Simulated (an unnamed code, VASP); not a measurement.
**One calculation of WSe2, two programs**

```
CELL_PARAMETERS angstrom
3.51950 0.00000 0.00000
-1.75975 2.76401 0.00000
0.00000 0.00000 6.67846
ATOMIC_POSITIONS crystal
W 0.00000 0.00000 0.00000
Se 0.33333 0.66667 0.24055
Se 0.33333 0.66667 0.75945
```

Change from the starting cell: strain +e along x and -e along y +0.0500, strain +e along z and -e/2 along x and y -0.0467.

Alike in both runs: task single point; functional PBE; dispersion D3(BJ); k mesh 9 × 9 × 4; occupations gaussian, width 0.05 eV; no spin polarisation.

|  | VASP | unnamed code |
| --- | --- | --- |
| version | VASP 6.6.1 | unnamed code |
| potentials or method | VASP PAW PBE potentials, release 64 (W_sv, Se) | scalar-relativistic, plane waves, PAW |
| plane-wave cutoff (eV) | 520 | 420 |
| valence electrons in the cell | 26 | 46 |

```csv
,VASP,unnamed code,unnamed code less VASP
gap on the k mesh at the Fermi level (eV),0.74,0.75,+0.010
least direct gap on the mesh (eV),1.26,1.27,+0.004
pressure (GPa),2.8,2.5,-0.34
"traceless stress, the component that is largest in VASP (GPa)",-9.85,-9.80,+0.046
rms of the force components (eV/Å),0.604,0.583,-0.0208
```

Atom by atom the forces differ by 0.025 eV/Å (rms over components). VASP's potentials hold 26 valence electrons a cell and the unnamed code's 46, so a difference there can come from the potentials and not from the codes.

Neither program's run includes spin-orbit coupling.

Run times:

|  | VASP | unnamed code |
| --- | --- | --- |
| wall time | not given | 23 s |
| run on | 1 core | 1 thread |
| processor | AMD EPYC 9R45 (Zen 5) | Arm Neoverse N1 |
| launch command | `mpirun -np 1 vasp_std > vasp.out` | `dft run input.yaml --threads 1 --pin off --max-ram 2048MiB --backend cpu --events-out ev --progress --plain --runs-dir out` |

Each time is that of a single run on a host shared with other jobs, which can slow it. A time includes anything else that the run computed. The unnamed code was a development build.
